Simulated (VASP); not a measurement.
## BP: single point with PBE

Crystal: BP.

```xyz
2
Lattice="0.0000 2.2690 2.2690 2.2690 0.0000 2.2690 2.2690 2.2690 0.0000" Properties=species:S:1:pos:R:3 pbc="T T T"
B     0.0000    0.0000    0.0000
P     3.4035    3.4035    3.4035
```

```yaml
Program: VASP 6.6.1
Task: single point
Functional: PBE
Potentials_or_basis: VASP PAW PBE potentials, release 64 (B, P)
Cutoff: 500 eV
k_mesh: 9 × 9 × 9
Occupations: gaussian, width 0.01 eV
Spin: no spin polarisation
```

```json
{
 "Pressure": "0.9 GPa",
 "Band gap on the k mesh": "1.26 eV (least direct gap 3.40 eV)"
}
```

Levels at points of the mesh, in eV from the valence-band top:
| k point | band 1 | band 2 | band 3 | band 4 | band 5 | band 6 | band 7 | band 8 |
| --- | --- | --- | --- | --- | --- | --- | --- | --- |
| (0.00, 0.00, 0.00) | -15.46 | 0.00 | 0.00 | 0.00 | 3.40 | 3.40 | 3.40 | 7.37 |

Run time: 4.8 s on 1 thread of AMD EPYC 9R45 96-Core Processor (Zen 5), on a shared host, peak memory 0.1 GiB.

Caveat: an odd mesh through Γ misses points on the zone boundary, where band edges can lie.
